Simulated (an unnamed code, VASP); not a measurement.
# One calculation of Hf5AlN6, two programs

Contents of INCAR:

```
PREC     = Accurate       # precision mode
ENCUT    = 600            # plane-wave cutoff, eV
EDIFF    = 1E-6           # SCF threshold, eV
ISMEAR   = 0              # smearing method
SIGMA    = 0.1            # smearing width, eV
LREAL    = False          # projectors in reciprocal space
LASPH    = True           # aspherical terms in the spheres
NELM     = 120            # most SCF steps
ALGO     = Normal         # electronic algorithm
ISIF     = 2              # what is computed and relaxed
LWAVE    = False          # write WAVECAR
LCHARG   = False          # write CHGCAR
GGA      = PE             # functional
NBANDS   = 54             # bands
GGA_COMPAT= False
```

KPOINTS

```
regular mesh
0
Gamma
  12 12 4
```

POSCAR

```
Hf5AlN6
1.0
    3.1800961428      0.0000000000      0.0000000000
    0.0000000000      3.1800961428      0.0000000000
    0.0000000000      0.0000000000     13.4730612857
Hf Al N
5 1 6
Direct
    0.0000000000      0.0000000000      0.8356949008
    0.0000000000      0.0000000000      0.1643050992
    0.5000000000      0.5000000000      0.3273568453
    0.0000000000      0.0000000000      0.5000000000
    0.5000000000      0.5000000000      0.6726431547
    0.5000000000      0.5000000000      0.0000000000
    0.0000000000      0.0000000000      0.0000000000
    0.5000000000      0.5000000000      0.1493959586
    0.0000000000      0.0000000000      0.3341578636
    0.5000000000      0.5000000000      0.5000000000
    0.0000000000      0.0000000000      0.6658421364
    0.5000000000      0.5000000000      0.8506040414
```

Input for the unnamed code:

```yaml
crystal:
  lattice:
    - [3.1800961428, 0.0, 0.0]
    - [0.0, 3.1800961428, 0.0]
    - [0.0, 0.0, 13.4730612857]
  atoms:
    - { symbol: Hf, position: [0.0, 0.0, 0.8356949008] }
    - { symbol: Hf, position: [0.0, 0.0, 0.1643050992] }
    - { symbol: Hf, position: [0.5, 0.5, 0.3273568453] }
    - { symbol: Hf, position: [0.0, 0.0, 0.5] }
    - { symbol: Hf, position: [0.5, 0.5, 0.6726431547] }
    - { symbol: Al, position: [0.5, 0.5, 0.0] }
    - { symbol: "N", position: [0.0, 0.0, 0.0] }
    - { symbol: "N", position: [0.5, 0.5, 0.1493959586] }
    - { symbol: "N", position: [0.0, 0.0, 0.3341578636] }
    - { symbol: "N", position: [0.5, 0.5, 0.5] }
    - { symbol: "N", position: [0.0, 0.0, 0.6658421364] }
    - { symbol: "N", position: [0.5, 0.5, 0.8506040414] }
basis:
  ecutwfc: 420
kpoints:
  mp_grid: { grid: [12, 12, 4] }
  band_path:
    path:
      - [[0.0, 0.0, 0.0], [0.0, 0.5, 0.0], [0.5, 0.5, 0.0], [0.0, 0.0, 0.0], [0.0, 0.0, 0.5], [0.0, 0.5, 0.5], [0.5, 0.5, 0.5], [0.0, 0.0, 0.5]]
      - [[0.0, 0.5, 0.0], [0.0, 0.5, 0.5]]
      - [[0.5, 0.5, 0.0], [0.5, 0.5, 0.5]]
    npoints: 10
hamiltonian:
  xc: pbe
scf:
  occupations: { method: gaussian, width: 0.1 }
  n_extra_bands: 30
output:
  forces: true
  stress: true
  eigenvalues: true
  populations: true
  dos: { projected: true, de: 0.02, nscf_kmesh: { grid: [15, 15, 5] } }
  bader: false
  write_density: true
  write_potential: true
  elf: true
  volumetric_format: npy
```

Alike in both runs: task single point; functional PBE; k mesh 12 × 12 × 4; occupations gaussian, width 0.1 eV; no spin polarisation.

|  | VASP | unnamed code |
| --- | --- | --- |
| version | VASP 6.6.1 | unnamed code |
| potentials or method | VASP PAW PBE potentials, release 64 (Hf_pv, Al, N) | scalar-relativistic, plane waves, PAW |
| plane-wave cutoff (eV) | 600 | 420 |
| valence electrons in the cell | 83 | 163 |

|  | VASP | unnamed code | unnamed code less VASP |
| --- | --- | --- | --- |
| gap on the k mesh at the Fermi level (eV) | none | none | - |
| pressure (GPa) | -2.1 | 0.0 | +2.17 |
| rms of the force components (eV/Å) | 0.021 | 0.002 | -0.0186 |

Atom by atom the forces differ by 0.021 eV/Å (rms over components). A gap of «none» marks a metal or a gap that the smearing closes. VASP's potentials hold 83 valence electrons a cell and the unnamed code's 163, so a difference there can come from the potentials and not from the codes.

Neither program's run includes spin-orbit coupling.

Time and hardware:

|  | unnamed code | VASP |
| --- | --- | --- |
| wall time | 7.1 min | not given |
| run on | 1 thread | 1 core |
| processor | Intel Xeon at 2.5 GHz (Skylake/Cascade Lake) | AMD EPYC 9R45 (Zen 5) |
| launch command | `dft run input.yaml --threads 1 --pin off --max-ram 2560MiB --backend cpu --events-out ev --progress --plain --runs-dir out` | `mpirun -np 1 vasp_std > vasp.out` |

Each time is that of a single run on a shared host, so it is rough. A run may also have computed things that aren't shown. The unnamed code was a development build. These times show the scale of the cost.
